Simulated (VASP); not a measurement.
CsH: relaxation of the atoms with r2SCAN

Crystal: CsH.

```xyz
2
Lattice="0.0000 3.1229 3.1229 3.1229 0.0000 3.1229 3.1229 3.1229 0.0000" Properties=species:S:1:pos:R:3 pbc="T T T"
Cs    0.0000    0.0000    0.0000
H     3.1229    3.1229    3.1229
```

| Quantity | Value |
| --- | --- |
| Program | VASP 6.6.1 |
| Task | relaxation of the atoms |
| Functional | r2SCAN |
| Potentials or basis | VASP PAW PBE potentials, release 64 (Cs_sv, H) |
| Cutoff | 520 eV |
| k mesh | 8 × 8 × 8 |
| Occupations | fermi-dirac, width 0.02 eV |
| Spin | no spin polarisation |
| Dipole correction | no |
| Further INCAR settings | ALGO = Normal; EDIFF = 1e-07; IBRION = 2; EDIFFG = -0.01; NSW = 50 |

* Pressure after relaxing: 0.7 GPa
* Band gap on the k mesh: 2.59 eV

Final structure:
```xyz
2
Lattice="0.0000 3.1229 3.1229 3.1229 0.0000 3.1229 3.1229 3.1229 0.0000" Properties=species:S:1:pos:R:3 pbc="T T T"
Cs    0.0000    0.0000    0.0000
H     3.1229    3.1229    3.1229
```

Levels at points of the mesh, in eV from the valence-band top:
```
           k point  band 3  band 4  band 5  band 6  band 7  band 8
(0.00, 0.00, 0.00)   -8.12   -8.12   -1.78    5.68    5.68    5.68
(0.50, 0.00, 0.00)   -8.23   -8.23    0.00    2.59    5.22    5.22
(0.50, 0.50, 0.00)   -8.44   -8.44   -1.33    3.37    6.34    8.92
```

Run time: 52 s on 1 thread of AMD EPYC 9R45 96-Core Processor (Zen 5), with other jobs on the host, peak memory 0.18 GiB.

Caveat: the relaxation stopped at its first step, so nothing moved; the PAW data sets were made with another functional, which shifts forces and pressure a little; spin-orbit coupling is left out, which moves the levels of the heavy elements. r2SCAN opens gaps a little over a GGA but as a rule still falls short of measured ones.
